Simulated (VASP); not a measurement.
A run of VASP 6.6.1:

File INCAR:

```
SYSTEM = Mo4N
ALGO = Normal ; DIPOL = 0.5 0.5 0.353
EDIFF = 1E-7 ; ENCUT = 520
GGA = PS ; IDIPOL = 3
ISIF = 2 ; ISMEAR = 0
LASPH = .TRUE. ; LCHARG = .TRUE.
LDIPOL = .TRUE. ; LELF = .TRUE.
LREAL = .FALSE. ; LVACPOTAV = .TRUE.
LVHAR = .TRUE. ; LWAVE = .FALSE.
NBANDS = 38 ; NELM = 100
PREC = Accurate ; SIGMA = 0.1
```

Contents of KPOINTS:

```
k-points
0
G
  9 9 1
  0 0 0
```

POSCAR

```
Mo4N
1.0
    3.1294301619      0.0000000000      0.0000000000
    0.0000000000      3.1294301619      0.0000000000
    0.0000000000      0.0000000000     20.0433475232
Mo N
4 1
Direct
    0.5000000000      0.5000000000      0.1995674622
    0.0000000000      0.0000000000      0.2776340167
    0.5000000000      0.5000000000      0.3579998484
    0.0000000000      0.0000000000      0.4262435461
    0.0000000000      0.2500000000      0.5018981157
```

Potentials or basis: VASP PAW PBE potentials, release 64 (Mo_sv, N).

Launch:

```bash
$ cat potpaw_PBE.64/Mo_sv/POTCAR potpaw_PBE.64/N/POTCAR > POTCAR
$ mpirun -np 1 vasp_std > vasp.out
```

Hardware: 1 thread of AMD EPYC 7R13, with other jobs on the host.

Task: Estimate the wall time of this run.

Result: Wall time 5.9 min on 1 thread of AMD EPYC 7R13, with other jobs on the host, peak memory 0.36 GiB. Counts: scf iterations 34, k points 25.
